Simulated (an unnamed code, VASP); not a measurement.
**Two plane-wave programs on NbN**

```xyz
4
Lattice="3.1150 0.0000 0.0000 -1.5575 2.6976 0.0000 0.0000 0.0000 19.2645" Properties=species:S:1:pos:R:3 pbc="T T T"
Nb    0.0000    1.7984    6.2645
Nb    1.5575    0.8992    4.0000
N     0.0000    0.0000    5.1322
N     4.1533   -0.5995    9.6745
```

Alike in both runs: task single point; functional PBE; dispersion D3(BJ); k mesh 9 × 9 × 1; occupations gaussian, width 0.1 eV; collinear spin.

|  | VASP | unnamed code |
| --- | --- | --- |
| version | VASP 6.6.1 | unnamed code |
| potentials or method | VASP PAW PBE potentials, release 64 (Nb_sv, N) | scalar-relativistic, plane waves, PAW |
| plane-wave cutoff (eV) | 520 | 420 |
| valence electrons in the cell | 36 | 36 |

```tsv
	VASP	unnamed code	unnamed code less VASP
gap on the k mesh at the Fermi level (eV)	none	none	-
rms of the force components (eV/Å)	0.219	0.222	+0.0031
net moment per atom (μB)	0.67	0.67	0.000
size of the moment on the site where the two differ most (μB)	1.86	2.65	+0.794
```

Site moments also hang on the region over which each program counts them. Atom by atom the forces differ by 0.006 eV/Å (rms over components). A gap of «none» marks a metal or a gap that the smearing closes.

How long it took:

|  | VASP | unnamed code |
| --- | --- | --- |
| wall time | not given | 46 s |
| run on | 1 core | 1 thread |
| processor | virtual AMD Turin | Arm Neoverse N1 |
| launch command | `mpirun -np 1 vasp_std > vasp.out` | `dft run input.yaml --threads 1 --pin off --max-ram 3072MiB --backend cpu --events-out ev --progress --plain --runs-dir out` |

Each run was timed once on a shared host, so it is rough. A run may also have computed things that aren't shown. The unnamed code was a development build. These times show the scale of the cost.
